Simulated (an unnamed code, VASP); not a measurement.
**Be3Rh4: VASP beside the unnamed code**

```xyz
7
Lattice="4.4062 0.0000 0.0000 0.0000 4.4062 0.0000 0.0000 0.0000 4.4062" Properties=species:S:1:pos:R:3 pbc="T T T"
Be    2.2031    2.2031    0.0000
Be    0.0000    2.2031    2.2031
Be    2.2031    0.0000    2.2031
Rh    2.2031    2.2031    2.2031
Rh    2.2031    0.0000    0.0000
Rh    0.0000    2.2031    0.0000
Rh    0.0000    0.0000    2.2031
```

Change from the starting cell: species swapped into the W3N4 type (Pm-3m, No. 221).

Alike in both runs: task relaxation of cell and atoms; functional PBE; k mesh 8 × 8 × 8; occupations gaussian, width 0.1 eV; no spin polarisation.

|  | VASP | unnamed code |
| --- | --- | --- |
| version | VASP 6.6.1 | unnamed code |
| potentials or method | VASP PAW PBE potentials, release 64 (Be, Rh_pv) | scalar-relativistic, plane waves, PAW |
| plane-wave cutoff (eV) | 600 | 420 |
| valence electrons in the cell | 66 | 74 |

|  | VASP | unnamed code | unnamed code less VASP |
| --- | --- | --- | --- |
| gap on the k mesh at the Fermi level, each at its own relaxed structure (eV) | none | none | - |
| relaxed volume (Å³/atom) | 12.27 | 12.26 | -0.007 |
| relaxed length of the cell vector where the two differ most in proportion (Å) | 4.412 | 4.411 | -0.0008 |

A gap of «none» marks a metal or a gap that the smearing closes. VASP's potentials hold 66 valence electrons a cell and the unnamed code's 74, so a difference there can come from the potentials and not from the codes.

Time and hardware:

|  | VASP | unnamed code |
| --- | --- | --- |
| wall time | not given | 24 s |
| run on | 1 core | 1 thread |
| processor | Intel Xeon Platinum 8488C (Sapphire Rapids) | Arm Neoverse V2 |
| launch command | `mpirun -np 1 vasp_std > vasp.out` | `dft run input.yaml --threads 1 --pin off --max-ram 2048MiB --backend cpu --events-out ev --progress --plain --runs-dir out` |

Each time is that of a single run on a host shared with other jobs, which can slow it. The unnamed code's time covers its whole relaxation, of 3 steps. The unnamed code was a development build.
